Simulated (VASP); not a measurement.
Set up this calculation in VASP 6.6.1, as the native input.

```
Task                   : single point
Functional             : PBE
Dispersion             : D3(BJ)
Potentials or basis    : VASP PAW PBE potentials, release 64 (In_d, Sb)
Cutoff                 : 400 eV
k mesh                 : 6 × 6 × 1
Occupations            : gaussian, width 0.05 eV
Spin                   : no spin polarisation
Dipole correction      : yes
Further INCAR settings : ALGO = Normal; EDIFF = 1e-06; NBANDS = 26; NELMDL = -8
```

The structure of InSb lies in POSCAR:

```
InSb
1.0
    4.6453219063      0.0000000000      0.0000000000
   -2.3226609532      4.0229667796      0.0000000000
    0.0000000000      0.0000000000     19.0491162848
In Sb
2 2
Direct
    0.3333333333      0.6666666667      0.2768925374
    0.0000000000      1.0000000000      0.5154630870
    0.6666666667      0.3333333333      0.2362314310
    0.3333333333      0.6666666667      0.4748019807
```

One way to write it, as run:

INCAR

```
SYSTEM = InSb
PREC = Accurate
ENCUT = 400
EDIFF = 1E-6
ISMEAR = 0
SIGMA = 0.05
LREAL = .False.
LASPH = .True.
NELM = 120
ALGO = Normal
ISIF = 2
LWAVE = .False.
LCHARG = .False.
LDIPOL = .True.
IDIPOL = 3
DIPOL = 0.5 0.5 0.376
GGA = PE
IVDW = 12
NBANDS = 26
GGA_COMPAT = .False.
NELMDL = -8
```

KPOINTS

```
regular mesh
0
Gamma
  6 6 1
  0 0 0
```

Potentials or basis: VASP PAW PBE potentials, release 64 (In_d, Sb).

Run with:

```console
$ cat potpaw_PBE.64/In_d/POTCAR potpaw_PBE.64/Sb/POTCAR > POTCAR
$ mpirun -np 1 vasp_std > vasp.out
```

Results of the run:

```
Largest force              : 0.389 eV/Å
Band gap on the k mesh     : 0.06 eV, direct
Dispersion energy per atom : -0.195 eV
```

Caveat: spin-orbit coupling is left out, which moves the levels of the heavy elements.

Wall time 78 s on 1 thread of Intel(R) Xeon(R) Platinum 8559C (Emerald Rapids), with other jobs on the host, peak memory 0.34 GiB.
